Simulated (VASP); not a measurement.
A run of VASP 6.6.1:

POSCAR

```
TaRu
1.0
    2.6880199043      0.0000000000      0.0000000000
    0.0000000000      2.6880199043      0.0000000000
    0.0000000000      0.0000000000      2.6880199043
Ta Ru
1 1
Direct
    0.5000000000      0.5000000000      0.5000000000
    0.0000000000      0.0000000000      0.0000000000
```

INCAR.step1

```
SYSTEM = TaRu
PREC = Accurate
ENCUT = 550
ISMEAR = -1
SIGMA = 0.05
LREAL = .FALSE.
LASPH = .TRUE.
NELM = 120
NBANDS = 20
GGA = PE
ALGO = Normal
EDIFF = 1E-5
LWAVE = .TRUE.
LCHARG = .FALSE.
GGA_COMPAT = .FALSE.
```

Contents of INCAR.step2:

```
SYSTEM = TaRu
PREC = Accurate
ENCUT = 550
EDIFF = 1E-6
ISMEAR = -1
SIGMA = 0.05
LREAL = .FALSE.
LASPH = .TRUE.
NELM = 120
ALGO = Normal
ISIF = 2
LWAVE = .FALSE.
LCHARG = .FALSE.
METAGGA = R2SCAN
LMIXTAU = .TRUE.
NBANDS = 20
ISTART = 1
GGA_COMPAT = .FALSE.
```

Contents of KPOINTS:

```
Automatic mesh
0
G
  11 11 11
  0 0 0
```

Potentials or basis: VASP PAW PBE potentials, release 64 (Ta_pv, Ru_pv).

Command:

```bash
$ cat potpaw_PBE.64/Ta_pv/POTCAR potpaw_PBE.64/Ru_pv/POTCAR > POTCAR
$ cp INCAR.step1 INCAR
$ mpirun -np 1 vasp_std > vasp.out
$ cp INCAR.step2 INCAR
$ mpirun -np 1 vasp_std > vasp.out
```

Hardware: 1 thread of Intel Xeon 8481C (shared host).

Question: How long does it take, and how much memory?

Answer: Wall time 61 s on 1 thread of Intel Xeon 8481C (shared host), peak memory 0.16 GiB. Counts: k points 56.
